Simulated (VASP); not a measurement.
# CoSi2: single point with PBE

The system is CoSi2, a slab with vacuum.

```xyz
6
Lattice="3.6175 0.0000 0.0000 -1.8087 3.1328 0.0000 0.0000 0.0000 25.7524" Properties=species:S:1:pos:R:3 pbc="T T T"
Si    0.0000    2.0885   15.7190
Si    1.8087    1.0443   17.3871
Si   -1.8087    3.1328   18.8529
Si    0.0000    2.0885   20.5189
Co   -1.8087    3.1328   16.4949
Co    1.8087    1.0443   19.7456
```

- Program: VASP 6.6.1
- Task: single point
- Functional: PBE
- Potentials or basis: VASP PAW PBE potentials, release 64 (Si, Co)
- Cutoff: 520 eV
- k mesh: 12 × 12 × 1
- Occupations: methfessel-paxton, width 0.1 eV
- Spin: no spin polarisation
- Dipole correction: yes
- Further INCAR settings: ALGO = Normal; EDIFF = 1e-06; NBANDS = 26; NELMDL = -8

```json
{
  "Largest force": "0.043 eV/Å",
  "Band gap on the k mesh": "zero (bands 17 and 18 overlap by 2.37 eV)"
}
```

Forces on the atoms (eV/Å):
```
Si   0.000  0.000  0.043
Si   0.000  0.000 -0.006
Si   0.000  0.000  0.006
Si   0.000  0.000 -0.020
Co   0.000  0.000 -0.023
Co   0.000  0.000  0.001
```

Levels at points of the mesh, in eV from the Fermi level:
```csv
k point,band 16,band 17,band 18,band 19,band 20,band 21
"(0.00, 0.00, 0.00)",1.29,1.87,3.05,3.54,3.54,4.07
"(0.50, 0.00, 0.00)",-1.19,-0.63,-0.50,1.04,1.61,2.35
```

Wall time 5.7 min on 1 thread of Intel Xeon 8481C (shared host), peak memory 0.42 GiB.

Spin polarisation is off, so any magnetic state and its effect on volume and gap are missing.
